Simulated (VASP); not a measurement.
# SmBeB4 (P4/mmm) in VASP: notebook

The runs below take SmBeB4 through single point, with PBE.

Everything below comes from runs of VASP 6.6.1. Logs are shortened: lines on timing, memory, paths and dates and some standing lists are left out, and cuts for length are marked.

## (1) The cell of the first run

It takes space group P4/mmm (No. 123, tetragonal). The conventional cell has a = 3.352 Å, b = 3.352 Å, c = 5.576 Å, α = 90.00°, β = 90.00°, γ = 90.00°. Sm (site symmetry 4/mmm) has 8 B at 2.38 Å within 3.1 Å. Within 2.7 Å of Be (site symmetry 4/mmm) lie 8 B at 2.01 Å. Within 2.7 Å of B (site symmetry 2mm) lie 2 Be at 2.01 Å and 5 B at 2.20 to 2.37 Å and 2 Sm at 2.38 Å.

The cell was generated, and may not be a known phase.

## (2) Single point, PBE

INCAR reads:

```
SYSTEM = SmBeB4
ALGO = All
EDIFF = 1E-6
ENCUT = 690
GGA = PE
GGA_COMPAT = .False.
ISEARCH = 1
ISIF = 2
ISMEAR = 0
KPAR = 4
LASPH = .True.
LCHARG = .False.
LMAXMIX = 6
LREAL = .False.
LWAVE = .False.
NBANDS = 24
NELM = 300
PREC = Accurate
SIGMA = 0.1
```

KPOINTS reads:

```
k-points
0
Gamma
  6 6 4
  0 0 0
```

POSCAR reads:

```
SmBeB4
1.0
    3.3523107200      0.0000000000      0.0000000000
    0.0000000000      3.3523107200      0.0000000000
    0.0000000000      0.0000000000      5.5760164500
Sm Be B
1 1 4
Direct
    0.0000000000      0.0000000000      0.0000000000
    0.5000000000      0.5000000000      0.5000000000
    0.5000000000      0.0000000000      0.6975501200
    0.0000000000      0.5000000000      0.3024498800
    0.5000000000      0.0000000000      0.3024498800
    0.0000000000      0.5000000000      0.6975501200
```

Potentials or basis: VASP PAW PBE potentials, release 64 (Sm, Be, B).

Run with:

```console
cat potpaw_PBE.64/Sm/POTCAR potpaw_PBE.64/Be/POTCAR potpaw_PBE.64/B/POTCAR > POTCAR
mpirun -np 4 vasp_std > vasp.out
```

OUTCAR:

```text
SYSTEM = SmBeB4
   EDIFF = 1E-6
   ENCUT = 690
   GGA = PE
   ISIF = 2
   ISMEAR = 0
   LASPH = .True.
   LREAL = .False.
   NELM = 300
   PREC = Accurate

 ion  position               nearest neighbor table
   1  0.000  0.000  0.000-   3 2.38   4 2.38   5 2.38   6 2.38   4 2.38   6 2.38   3 2.38   5 2.38

   2  0.500  0.500  0.500-   3 2.01   4 2.01   5 2.01   6 2.01   3 2.01   5 2.01   4 2.01   6 2.01

   3  0.500  0.000  0.698-   2 2.01   2 2.01   1 2.38   1 2.38
   4  0.000  0.500  0.302-   2 2.01   2 2.01   1 2.38   1 2.38
   5  0.500  0.000  0.302-   2 2.01   2 2.01   1 2.38   1 2.38
   6  0.000  0.500  0.698-   2 2.01   2 2.01   1 2.38   1 2.38

  LATTYP: Found a simple tetragonal cell.
 ALAT       =     3.3523107200
 C/A-ratio  =     1.6633352084

  Lattice vectors:

 A1 = (   3.3523107200,   0.0000000000,   0.0000000000)
 A2 = (   0.0000000000,   3.3523107200,   0.0000000000)
 A3 = (   0.0000000000,   0.0000000000,   5.5760164500)

Analysis of symmetry for initial positions (statically):
=====================================================================
 Subroutine PRICEL returns:
 Original cell was already a primitive cell.

 Routine SETGRP: Setting up the symmetry group for a
 simple tetragonal supercell.

 Subroutine GETGRP returns: Found 16 space group operations
 (whereof 16 operations were pure point group operations)
 out of a pool of 16 trial point group operations.

The static configuration has the point symmetry D_4h.

Analysis of symmetry for dynamics (positions and initial velocities):
=====================================================================
 Subroutine PRICEL returns:
 Original cell was already a primitive cell.

 Routine SETGRP: Setting up the symmetry group for a
 simple tetragonal supercell.

 Subroutine GETGRP returns: Found 16 space group operations
 (whereof 16 operations were pure point group operations)
 out of a pool of 16 trial point group operations.

The dynamic configuration has the point symmetry D_4h.

 Subroutine INISYM returns: Found 16 space group operations
 (whereof 16 operations are pure point group operations),
 and found     1 'primitive' translations

----------------------------------------------------------------------------------------

                                     Primitive cell

  volume of cell :      62.6632

  direct lattice vectors                    reciprocal lattice vectors
     3.352310720  0.000000000  0.000000000     0.298301704  0.000000000  0.000000000
     0.000000000  3.352310720  0.000000000     0.000000000  0.298301704  0.000000000
     0.000000000  0.000000000  5.576016450     0.000000000  0.000000000  0.179339500

  length of vectors
     3.352310720  3.352310720  5.576016450     0.298301704  0.298301704  0.179339500

  position of ions in fractional coordinates (direct lattice)
     0.000000000  0.000000000  0.000000000
     0.500000000  0.500000000  0.500000000
     0.500000000  0.000000000  0.697550120
     0.000000000  0.500000000  0.302449880
     0.500000000  0.000000000  0.302449880
     0.000000000  0.500000000  0.697550120

  ion indices of the primitive-cell ions
   primitive index   ion index
                 1           1
                 2           2
                 3           3
                 4           4
                 5           5
                 6           6

----------------------------------------------------------------------------------------

 KPOINTS: k-points

Automatic generation of k-mesh.
 Grid dimensions read from file:
 generate k-points for:    6    6    4

 Generating k-lattice:

  Cartesian coordinates                     Fractional coordinates (reciprocal lattice)
     0.049716951  0.000000000  0.000000000     0.166666667  0.000000000  0.000000000
     0.000000000  0.049716951  0.000000000     0.000000000  0.166666667  0.000000000
     0.000000000  0.000000000  0.044834875     0.000000000  0.000000000  0.250000000

  Length of vectors
     0.049716951  0.049716951  0.044834875

  Shift w.r.t. Gamma in fractional coordinates (k-lattice)
     0.000000000  0.000000000  0.000000000

 Subroutine IBZKPT returns following result:
 ===========================================

 Found     30 irreducible k-points:

 Following reciprocal coordinates:
            Coordinates               Weight
  0.000000  0.000000  0.000000      1.000000
  0.166667  0.000000  0.000000      4.000000
  0.333333  0.000000  0.000000      4.000000
  0.500000  0.000000  0.000000      2.000000
  0.166667  0.166667  0.000000      4.000000
  0.333333  0.166667  0.000000      8.000000
[... 16 lines left out ...]
  0.333333  0.000000  0.500000      4.000000
  0.500000  0.000000  0.500000      2.000000
 [... further k-points ...]
   k-points           NKPTS =     30   k-points in BZ     NKDIM =     30   number of bands    NBANDS=     24
   number of dos      NEDOS =    301   number of ions     NIONS =      6
   total plane-waves  NPLWV =  43200
   dimension x,y,z NGX =    30 NGY =   30 NGZ =   48
   dimension x,y,z NGXF=    60 NGYF=   60 NGZF=   96
   ions per type =               1   1   4
   NGX,Y,Z   is equivalent  to a cutoff of  14.88, 14.88, 14.31 a.u.
   NGXF,Y,Z  is equivalent  to a cutoff of  29.75, 29.75, 28.62 a.u.
 SYSTEM =  SmBeB4
   PREC   = accura    normal or accurate (medium, high low for compatibility)
   ISTART =      0    job   : 0-new  1-cont  2-samecut
   ICHARG =      2    charge: 1-file 2-atom 10-const
   ISPIN  =      1    spin polarized calculation?
   LNONCOLLINEAR =      F non collinear calculations
   LSORBIT =      F    spin-orbit coupling
   LASPH  =      T    aspherical Exc in radial PAW
   ENCUT  =  690.0 eV  50.71 Ry    7.12 a.u.   7.18  7.18 11.94*2*pi/ulx,y,z
   NELM   =    300;   NELMIN=  2; NELMDL= -5     # of ELM steps
   EDIFF  = 0.1E-05   stopping-criterion for ELM
   LREAL  =      F    real-space projection
   EDIFFG = 0.1E-04   stopping-criterion for IOM
   NSW    =      0    number of steps for IOM
   IBRION =     -1    ionic relax: 0-MD 1-quasi-New 2-CG
   NFREE  =      0    steps in history (QN), initial steepest desc. (CG)
   ISIF   =      2    stress and relaxation
   ISYM   =      2    0-nonsym 1-usesym 2-fastsym
   POTIM  = 0.5000    time-step for ionic-motion
   TEBEG  =    0.0;   TEEND  =   0.0 temperature during run
   PSTRESS=    0.0 pullay stress
   NELECT =      30.0000    total number of electrons
   NUPDOWN=      -1.0000    fix difference up-down
   EMIN   =  10.00;   EMAX   =-10.00  energy-range for DOS
   EFERMI =   0.00;   METHOD = LEGACY
   ISMEAR =     0;   SIGMA  =   0.10  broadening in eV -4-tet -1-fermi 0-gaus
   EFERMI_NEDOS =   21; number of points for ismear=-14 and -15
   IALGO  =     58    algorithm
   IMIX   =      4    mixing-type and parameters
     AMIX     =   0.40;   BMIX     =  1.00
     AMIX_MAG =   1.60;   BMIX_MAG =  1.00
  volume/ion in A,a.u.               =      10.44        70.48
  Fermi-wavevector in a.u.,A,eV,Ry     =   1.280691  2.420155 22.315863  1.640170
  Thomas-Fermi vector in A             =   2.413104
   LORBIT       =      0    0 simple, 1 ext, 2 COOP (PROOUT), +10 PAW based schemes
   GGA     = PE    functional components
   LHFCALC =     F    Hartree Fock is set to
   AEXX    =    0.0000 exact exchange contribution
   IVDW    =     0    specifies the selected vdW correction
   LEPSILON=     F    determine dielectric tensor
   LRPA    =     F    only Hartree local field effects (RPA)
 non-spin polarized calculation
 Gauss-broadening in eV      SIGMA  =   0.10
  energy-cutoff  :      690.00
  volume of cell :       62.66
 maximum number of plane-waves:      2604
 NGX is ok and might be reduce to    30

 number of electron      30.0000001 magnetization

 Free energy of the ion-electron system (eV)
  ---------------------------------------------------
  ext. energy  EPLUGINS =         0.00000000
  ---------------------------------------------------
  free energy    TOTEN  =       -29.16640849 eV

  energy without entropy =      -29.06460795  energy(sigma->0) =      -29.11550822

 E-fermi :   4.8581     XC(G=0): -11.4832

 val. band max:        4.8541093853   @ k =   0.5000   0.1667   0.2500
 cond. band min:       4.8646546967   @ k =   0.1667   0.0000   0.2500
 fundamental gap:      0.0105453114
 Fermi energy:         4.8581367433

 k-point     1 :       0.0000    0.0000    0.0000
  band No.  band energies     occupation
      1     -33.6838      2.00000
      2     -14.1860      2.00000
      3     -12.9101      2.00000
      4     -12.9101      2.00000
      5      -6.7917      2.00000
      6      -1.6646      2.00000
[... 16 lines left out ...]
     23       9.3416      0.00000
     24      11.3584      0.00000

 k-point     2 :       0.1667    0.0000    0.0000
  band No.  band energies     occupation
      1     -33.6596      2.00000
      2     -14.1210      2.00000
      3     -13.2691      2.00000
      4     -12.8816      2.00000
      5      -6.4595      2.00000
      6      -1.7444      2.00000
[... 16 lines left out ...]
     23       8.7612      0.00000
     24       9.7826      0.00000

 k-point     3 :       0.3333    0.0000    0.0000
  band No.  band energies     occupation
      1     -33.6106      2.00000
      2     -13.9858      2.00000
      3     -13.9078      2.00000
      4     -12.8239      2.00000
      5      -5.5379      2.00000
      6      -2.1776      2.00000
[... 16 lines left out ...]
     23       8.0080      0.00000
     24       9.0505      0.00000
[... 514 lines left out ...]
 k-point    23 :       0.3333    0.0000    0.5000
  band No.  band energies     occupation
      1     -33.6104      2.00000
      2     -14.0220      2.00000
      3     -13.9018      2.00000
      4     -12.8223      2.00000
      5      -5.1546      2.00000
      6      -2.3129      2.00000
[... 16 lines left out ...]
     23       7.2446      0.00000
     24       9.5556      0.00000

 k-point    24 :       0.5000    0.0000    0.5000
  band No.  band energies     occupation
      1     -33.5856      2.00000
      2     -14.1907      2.00000
      3     -13.9463      2.00000
      4     -12.7934      2.00000
      5      -4.5906      2.00000
      6      -3.3400      2.00000
[... 16 lines left out ...]
     23       8.4674      0.00000
     24       8.9995      0.00000

 [... further k-points ...]
[... 5 lines left out ...]
  --------------------------------------------------------------------------------------
  -------------------------------------------------------------------------------------
  Total       -1.4273030     -1.4273030      8.3991264      0.0000000      0.0000000     -0.0000000
  in kB      -36.4933883    -36.4933883    214.7494810      0.0000000      0.0000000     -0.0000000
  external PRESSURE =      47.2542348 kB  Pullay stress =       0.0000000 kB

 VOLUME and BASIS-vectors are now :
 -----------------------------------------------------------------------------
  energy-cutoff  :      690.00
  volume of cell :       62.66
      direct lattice vectors                 reciprocal lattice vectors
     3.352310720  0.000000000  0.000000000     0.298301704  0.000000000  0.000000000
     0.000000000  3.352310720  0.000000000     0.000000000  0.298301704  0.000000000
     0.000000000  0.000000000  5.576016450     0.000000000  0.000000000  0.179339500

 POSITION                                       TOTAL-FORCE (eV/Angst)
 -----------------------------------------------------------------------------------
      0.00000      0.00000      0.00000         0.000000      0.000000      0.000000
      1.67616      1.67616      2.78801         0.000000      0.000000      0.000000
      1.67616      0.00000      3.88955         0.000000      0.000000     -2.398935
      0.00000      1.67616      1.68647        -0.000000     -0.000000      2.398935
      1.67616      0.00000      1.68647        -0.000000      0.000000      2.398935
      0.00000      1.67616      3.88955         0.000000     -0.000000     -2.398935
 -----------------------------------------------------------------------------------
    total drift:                                0.000000     -0.000000      0.000000

  FREE ENERGIE OF THE ION-ELECTRON SYSTEM (eV)
  ---------------------------------------------------
  free  energy   TOTEN  =       -29.1664084852 eV

  energy  without entropy=      -29.0646089746  energy(sigma->0) =      -29.11550873
```

Run time: 2.1 min. Hardware: 4 MPI ranks of Intel Xeon 6975P-C (Granite Rapids), shared host; peak memory 0.3 GiB.

What came out:

```
Free energy            : -29.1664 eV
Pressure               : 4.7 GPa
Largest force          : 2.399 eV/Å
Band gap on the k mesh : zero (bands 15 and 16 overlap by 0.14 eV)
```

Forces on the atoms (eV/Å):
```
Sm   0.000  0.000  0.000
Be   0.000  0.000  0.000
B    0.000  0.000 -2.399
B    0.000  0.000  2.399
B    0.000  0.000  2.399
B    0.000  0.000 -2.399
```

Caveat: the stress differs along the axes, from -4 to 21 GPa; spin-orbit coupling is left out, which moves the levels of the heavy elements; semilocal functionals describe open f shells poorly, which spoils levels, moments and volumes; forces of over 1 eV/Å act on the atoms, so gaps and moduli don't describe the material at rest. Spin polarisation is off, so any magnetic state and its effect on volume and gap are missing.

(Part 1 of 2 ends here.)
